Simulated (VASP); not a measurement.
Here is a VASP 6.6.1 calculation.

Contents of INCAR:

```
  PREC = Accurate
  ENCUT = 600
  EDIFF = 1E-6
  ISMEAR = 0
  SIGMA = 0.1
  LREAL = False
  LASPH = True
  NELM = 200
  ALGO = Normal
  ISIF = 2
  LWAVE = False
  LCHARG = False
  ISPIN = 2
  MAGMOM = 0 0 0 0 1 1 1 1
  LORBIT = 11
  GGA = PE
  NBANDS = 35
  GGA_COMPAT = False
```

KPOINTS

```
Automatic mesh
0
Gamma
  4 4 4
```

The input POSCAR:

```
Al3InN4
1.0
    4.8417994600      0.0000000000      0.0000000000
    0.0000000000      4.8417994600      0.0000000000
    0.0000000000      0.0000000000      4.8417994600
Al In N
3 1 4
Direct
    0.0000000000      0.5000000000      0.0000000000
    0.5000000000      0.0000000000      0.0000000000
    0.0000000000      0.0000000000      0.5000000000
    0.5000000000      0.5000000000      0.5000000000
    0.0000000000      0.0000000000      0.0000000000
    0.5000000000      0.0000000000      0.5000000000
    0.0000000000      0.5000000000      0.5000000000
    0.5000000000      0.5000000000      0.0000000000
```

Potentials or basis: VASP PAW PBE potentials, release 64 (Al, In_d, N).

The run is started by

```sh
$ cat potpaw_PBE.64/Al/POTCAR potpaw_PBE.64/In_d/POTCAR potpaw_PBE.64/N/POTCAR > POTCAR
$ mpirun -np 1 vasp_std > vasp.out
```

Task: Estimate the net moment.

Result: 0.00 μB per cell.

Task: Predict the pressure.

Result: -35.5 GPa.

Task: Estimate the band gap on the k mesh.

Result: Zero (filled and empty bands overlap).

Caveat: the cell stands under tension; semilocal functionals underestimate gaps, and a narrow one can read as zero; spin-orbit coupling is left out, which moves the levels of the heavy elements.

Time and hardware: the PBE single point behind this (8 atoms in its input) took 2.9 min of wall time on one MPI rank of Intel Xeon 8259CL. The host was shared, so the time is rough.
